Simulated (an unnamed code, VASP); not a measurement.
## Hf2O3 in VASP and in the unnamed code

```xyz
10
Lattice="5.0854 -0.0106 0.0633 -0.0107 5.2382 0.0173 -0.7887 0.0192 5.0726" Properties=species:S:1:pos:R:3 pbc="T T T"
Hf    1.2952    0.2321    1.1150
Hf    3.4561    2.8729    1.5409
Hf    3.0528    5.0550    4.0313
Hf    0.8039    2.4324    3.6597
O     2.7884    1.3914    0.1214
O     2.3629    1.3153    2.6565
O     1.5111    3.9121    5.0377
O     0.1353    1.8897    1.6518
O     4.0625    3.3354    3.5566
O    -0.2255    0.7195    4.2206
```

Alike in both runs: functional PBE; k mesh 6 × 6 × 6; occupations gaussian, width 0.05 eV; no spin polarisation.

The unnamed code relaxed the structure, and its values are those at the end. VASP's run is a single point on that final structure, the one shown.

|  | VASP | unnamed code |
| --- | --- | --- |
| version | VASP 6.6.1 | unnamed code |
| potentials or method | VASP PAW PBE potentials, release 64 (Hf_pv, O) | scalar-relativistic, plane waves, PAW |
| plane-wave cutoff (eV) | 520 | 500 |
| valence electrons in the cell | 76 | 140 |

|  | VASP | unnamed code | unnamed code less VASP |
| --- | --- | --- | --- |
| gap on the k mesh at the Fermi level (eV) | 0.27 | 0.27 | +0.006 |
| least direct gap on the mesh (eV) | 0.44 | 0.45 | +0.006 |
| pressure (GPa) | -2.4 | 0.0 | +2.41 |
| rms of the force components (eV/Å) | 0.064 | 0.001 | -0.0635 |

VASP's potentials hold 76 valence electrons a cell and the unnamed code's 140, so a difference there can come from the potentials and not from the codes.

Neither program's run includes spin-orbit coupling.

Run times:

|  | VASP | unnamed code |
| --- | --- | --- |
| wall time | not given | 18 min |
| run on | 1 core | 4 threads |
| processor | Intel Xeon 6975P-C (Granite Rapids) | Intel Xeon Platinum 8259CL (Skylake/Cascade Lake) |
| launch command | `mpirun -np 1 vasp_std > vasp.out` | `dft run input.yaml --threads 4 --pin off --max-ram 8192MiB --backend cpu --events-out ev --progress --plain --runs-dir out` |

Each time is that of a single run on a host shared with other jobs, which can slow it. The unnamed code's time covers its whole relaxation, of 16 steps. The unnamed code was a development build. These times show the scale of the cost.
